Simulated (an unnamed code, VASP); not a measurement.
# One calculation of Cl, two programs

```
CELL_PARAMETERS angstrom
2.88410 0.00000 0.00000
0.00000 2.88410 0.00000
0.00000 0.00000 2.88410
ATOMIC_POSITIONS crystal
Cl 0.00000 0.00000 0.00000
```

Change from the starting cell: volume scaled by 1.025.

Alike in both runs: task single point; functional PBE; k mesh 18 × 18 × 18; occupations fermi-dirac, width 0.05 eV; no spin polarisation.

```csv
,VASP,unnamed code
version,VASP 6.6.1,unnamed code
potentials or method,"VASP PAW PBE potentials, release 64 (Cl), cutoff 520 eV","all-electron LAPW, scalar-relativistic"
```

VASP gave:

| Property | Result |
| --- | --- |
| pressure (GPa) | -0.9 |

Question: What did the unnamed code give for the same quantities?

Answer: Pressure (GPa): -0.8.

The unnamed code ran all-electron here, and VASP with PAW potentials.
